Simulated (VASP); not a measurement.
NiO:

```xyz
4
Lattice="4.2398 2.1199 2.1199 2.1199 4.2398 2.1199 2.1199 2.1199 4.2398" Properties=species:S:1:pos:R:3 pbc="T T T"
Ni    0.0000    0.0000    0.0000
Ni    4.2398    4.2398    4.2398
O     2.1199    2.1199    2.1199
O     6.3597    6.3597    6.3597
```

| Item | Value |
| --- | --- |
| Program | VASP 6.6.1 |
| Task | relaxation of cell and atoms |
| Functional | PBEsol |
| Potentials or basis | VASP PAW PBE potentials, release 64 (Ni, O) |
| Cutoff | 600 eV |
| k mesh | 7 × 7 × 7 |
| Occupations | gaussian, width 0.0475 eV |
| Spin | collinear spin, ferromagnetic start |
| Starting moments | [-1.4, -1.4, 0.0, 0.0] μB |
| Hubbard terms | Ni d U = 6.0 eV |

At the start: pressure -14.6 GPa; volume 9.53 Å³/atom.

Q: Where does the relaxation end?

A: Over 3 steps the energy falls by 37.8 meV/atom and the volume is 8.76 Å³/atom (-8.1 %); space group Fm-3m (No. 225, to 0.1 Å) before and after; moment 4.00 μB per cell.

Step by step:
```tsv
step	energy change (eV)	largest force (eV/Å)	pressure (GPa)	volume (Å³)
1	0.0000	0.0000	-14.57	38.11
2	-0.1063	0.0000	9.95	33.53
3	-0.1511	0.0000	-0.01	35.03
```

Final structure:
```xyz
4
Lattice="4.1224 2.0612 2.0612 2.0612 4.1224 2.0612 2.0612 2.0612 4.1224" Properties=species:S:1:pos:R:3 pbc="T T T"
Ni    0.0000    0.0000    0.0000
Ni    4.1224    4.1224    4.1224
O     2.0612    2.0612    2.0612
O     6.1836    6.1836    6.1836
```

Caveat: the PAW data sets were made with another functional, which shifts forces and pressure a little.

The PBEsol+U cell relaxation behind this (4 atoms in its input) took 12 min of wall time on one MPI rank of virtual AMD Turin. Launch command: `mpirun -np 1 vasp_std > vasp.out`. The host was shared with other jobs, which can slow a run.
